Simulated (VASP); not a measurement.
A run of VASP 6.6.1 is set up as follows.

File POSCAR:

```
AgBr
1.0
    2.8925452821      2.8925452821      0.0000000000
   -2.8925452821      2.8925452821      0.0000000000
    0.0000000000      2.8925452821      2.8925452821
Ag Br
1 1
Direct
    0.0000000000      0.0000000000      0.0000000000
    0.5000000000      0.5000000000      0.0000000000
```

Contents of INCAR.step1:

```
  PREC = Accurate
  ENCUT = 550
  ISMEAR = 0
  SIGMA = 0.01
  LREAL = False
  LASPH = True
  NELM = 120
  GGA = PE
  ALGO = Normal
  EDIFF = 1E-5
  LWAVE = True
  LCHARG = False
  GGA_COMPAT = False
  IBRION = 2
  ISIF = 3
  EDIFFG = -0.005
  NELMIN = 4
  NSW = 100
```

INCAR.step2

```
  PREC = Accurate
  ENCUT = 550
  EDIFF = 1E-7
  ISMEAR = 0
  SIGMA = 0.01
  LREAL = False
  LASPH = True
  NELM = 120
  ALGO = Normal
  ISIF = 3
  LWAVE = False
  LCHARG = False
  METAGGA = R2SCAN
  LMIXTAU = True
  IBRION = 2
  NSW = 100
  EDIFFG = -0.002
  PSTRESS = 20.0
  ISTART = 1
  GGA_COMPAT = False
  NELMIN = 4
```

KPOINTS

```
regular mesh
0
Gamma
  8 8 8
```

Potentials or basis: VASP PAW PBE potentials, release 64 (Ag, Br).

Run with:

```console
$ cat potpaw_PBE.64/Ag/POTCAR potpaw_PBE.64/Br/POTCAR > POTCAR
$ cp INCAR.step1 INCAR
$ mpirun -np 1 vasp_std > vasp.out
$ cp INCAR.step2 INCAR
$ mpirun -np 1 vasp_std > vasp.out
```

(1) Predict the relaxed cell.

(2) Predict the band gap on the k mesh.

(3) Estimate the space group after relaxing (to 0.1 Å).

Results:

(1) a = 4.036 Å, b = 4.036 Å, c = 4.036 Å, α = 60.00°, β = 60.00°, γ = 90.00°.

(2) 1.25 eV (least direct gap 3.35 eV).

(3) Fm-3m (No. 225).

Caveat: the cell is relaxed towards a set pressure, so the run minimises the enthalpy, not the energy.

The r2SCAN cell relaxation behind this (2 atoms in its input) needed 3.3 min of wall time on one MPI rank of Intel Xeon Platinum 8375C (Ice Lake). The host was shared, so the time is rough.
